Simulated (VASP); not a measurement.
Write the native input for VASP 6.6.1 that does the following.

```
Task                   : relaxation of cell and atoms
Functional             : PBEsol
Potentials or basis    : VASP PAW PBE potentials, release 64 (Mo_sv, S)
Cutoff                 : 600 eV
k mesh                 : 10 × 10 × 2
Occupations            : fermi-dirac, width 0.05 eV
Spin                   : no spin polarisation
Hubbard terms          : Mo d U = 1.0 eV
Dipole correction      : no
Further INCAR settings : ALGO = Normal; EDIFF = 1e-07; IBRION = 2; EDIFFG = -0.01; NSW = 60; ISIF = 3
```

The structure of MoS2 lies in POSCAR:

```
MoS2
1.0
    3.1841260822      0.0000000000      0.0000000000
   -1.5920630411      2.7575340760      0.0000000000
    0.0000000000      0.0000000000     17.3345999500
Mo S
1 2
Direct
    0.0000000000      0.0000000000      0.0000000000
    0.3333333333      0.6666666667      0.9105070200
    0.3333333333      0.6666666667      0.0894929800
```

These files were run (other wordings do the same):

INCAR

```
  PREC = Accurate
  ENCUT = 600
  EDIFF = 1E-7
  ISMEAR = -1
  SIGMA = 0.05
  LREAL = F
  LASPH = T
  NELM = 150
  ALGO = Normal
  ISIF = 3
  LWAVE = F
  LCHARG = F
  LMAXMIX = 4
  LDAU = T
  LDAUTYPE = 2
  LDAUL = 2 -1
  LDAUU = 1 0
  LDAUJ = 0 0
  LDAUPRINT = 1
  GGA = PS
  IBRION = 2
  NSW = 60
  EDIFFG = -0.01
```

KPOINTS

```
Automatic mesh
0
Gamma
  10 10 2
```

Potentials or basis: VASP PAW PBE potentials, release 64 (Mo_sv, S).

Run with:

```sh
$ cat potpaw_PBE.64/Mo_sv/POTCAR potpaw_PBE.64/S/POTCAR > POTCAR
$ mpirun -np 1 vasp_std > vasp.out
```

Results of the run:

| Property | Result |
| --- | --- |
| Relaxed cell | a = 3.145 Å, b = 3.145 Å, c = 17.393 Å, α = 90.00°, β = 90.00°, γ = 120.00° |
| Space group after relaxing (to 0.1 Å) | P-6m2 (No. 187) |
| Energy gained by relaxing | 4.9 meV/atom |
| Ionic steps | 5 |
| Band gap on the k mesh | 2.01 eV (least direct gap 2.05 eV) |

Caveat: there is no dipole correction, which matters where the two faces differ; the relaxation moved the vacuum too, so the length across it says nothing of the material.

Wall time 16 min on 1 thread of Intel Xeon 8259CL, with other jobs on the host, peak memory 0.36 GiB.
